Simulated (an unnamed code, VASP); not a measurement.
**Two plane-wave programs on CaB6**

```xyz
7
Lattice="4.1456 0.0013 0.0008 0.0013 4.1470 0.0034 0.0008 0.0035 4.1480" Properties=species:S:1:pos:R:3 pbc="T T T"
Ca    0.0000    0.0005    0.0005
B     0.8370    2.0757    2.0760
B     2.0738    0.8387    2.0757
B     3.3106    2.0759    2.0761
B     2.0740    3.3130    2.0763
B     2.0738    2.0756    0.8387
B     2.0739    2.0760    3.3134
```

Change from the starting cell: cell x1, atoms moved at random (sigma 0.15 Å) and cell strained at random (1.5 %), then relaxed without symmetry.

Alike in both runs: functional PBE; k mesh 6 × 6 × 6; occupations gaussian, width 0.2 eV; no spin polarisation.

The unnamed code relaxed the structure, and its values are those at the end. VASP's run is a single point on that final structure, the one shown.

|  | VASP | unnamed code |
| --- | --- | --- |
| version | VASP 6.6.1 | unnamed code |
| potentials or method | VASP PAW PBE potentials, release 64 (Ca_sv, B) | scalar-relativistic, plane waves, PAW |
| plane-wave cutoff (eV) | 520 | 420 |
| valence electrons in the cell | 28 | 28 |

The unnamed code gave:

- pressure (GPa): 0.0
- rms of the force components (eV/Å): 0.001

**Question.** Which values does VASP return?

**Answer.** Pressure (GPa): 0.2; rms of the force components (eV/Å): 0.009.

Time and hardware:

|  | unnamed code | VASP |
| --- | --- | --- |
| wall time | 60 s | not given |
| run on | 1 thread | 1 core |
| processor | Intel Xeon at 2.3 GHz | Intel Xeon Platinum 8259CL (Skylake/Cascade Lake) |
| launch command | `dft run input.yaml --threads 1 --pin off --max-ram 2560MiB --backend cpu --events-out ev --progress --plain --runs-dir out` | `mpirun -np 1 vasp_std > vasp.out` |

Each time is that of a single run on a host shared with other jobs, which can slow it. The unnamed code's time covers its whole relaxation, of 6 steps. The unnamed code was a development build. These times show the scale of the cost.
